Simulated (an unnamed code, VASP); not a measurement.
**BP: VASP beside the unnamed code**

```xyz
2
Lattice="0.0170 2.2683 2.2683 2.2683 0.0170 2.2683 2.2853 2.2853 0.0000" Properties=species:S:1:pos:R:3 pbc="T T T"
B     0.0000    0.0000    0.0026
P     1.1427    1.1427    1.1315
```

Change from the starting cell: shear_xy strain +1.5%.

Alike in both runs: task single point; functional r2SCAN; k mesh 10 × 10 × 10; no spin polarisation.

```csv
,VASP,unnamed code
version,VASP 6.6.1,unnamed code
potentials or method,"VASP PAW PBE potentials, release 64 (B, P)","plane waves, PAW"
plane-wave cutoff (eV),520,500
occupations,"gaussian, width 0.01 eV",fixed
valence electrons in the cell,8,8
```

```csv
,VASP,unnamed code,unnamed code less VASP
gap on the k mesh at the Fermi level (eV),1.36,1.33,-0.029
pressure (GPa),-0.5,0.0,+0.51
"traceless stress, the component that is largest in VASP (GPa)",-2.97,-2.96,+0.006
```

VASP's potentials were made for PBE, not for r2SCAN.

Run times:

|  | VASP | unnamed code |
| --- | --- | --- |
| wall time | not given | 6.4 s |
| run on | 1 core | 4 threads |
| processor | Intel Xeon 6975P-C (Granite Rapids) | Intel Xeon at 2.5 GHz (Skylake/Cascade Lake) |
| launch command | `mpirun -np 1 vasp_std > vasp.out` | `dft run input.yaml --threads 4 --pin off --max-ram 4608MiB --backend cpu --events-out ev --progress --plain --runs-dir out` |

Each time is that of a single run on a host shared with other jobs, which can slow it. A run may also have computed things that aren't shown. The unnamed code was a development build.
